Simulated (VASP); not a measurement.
Al12Cl, 13 atoms in the cell. The cell holds a slab with vacuum, 13 atoms: a = 5.631 Å, b = 5.631 Å, c = 21.150 Å, α = 90.00°, β = 90.00°, γ = 90.00°. 

| Quantity | Value |
| --- | --- |
| Program | VASP 6.6.1 |
| Task | single point |
| Functional | PBE |
| Dispersion | D3(BJ) |
| Potentials or basis | VASP PAW PBE potentials, release 64 (Al, Cl) |
| Cutoff | 520 eV |
| k mesh | 5 × 5 × 1 |
| Occupations | gaussian, width 0.1 eV |
| Spin | no spin polarisation |
| Dipole correction | yes |
| Further INCAR settings | ALGO = Normal; EDIFF = 1e-06; NBANDS = 34 |

Potentials or basis: VASP PAW PBE potentials, release 64 (Al, Cl).

Launch:

```sh
$ cat potpaw_PBE.64/Al/POTCAR potpaw_PBE.64/Cl/POTCAR > POTCAR
$ mpirun -np 1 vasp_std > vasp.out
```

Hardware: 1 thread of Intel(R) Xeon(R) 6975P-C (Granite Rapids), with other jobs on the host.

Problem. Estimate the wall time of this run.

Solution. Run time: 3.8 min on 1 thread of Intel(R) Xeon(R) 6975P-C (Granite Rapids), with other jobs on the host, peak memory 0.65 GiB. Counts: scf iterations 23, k points 9.
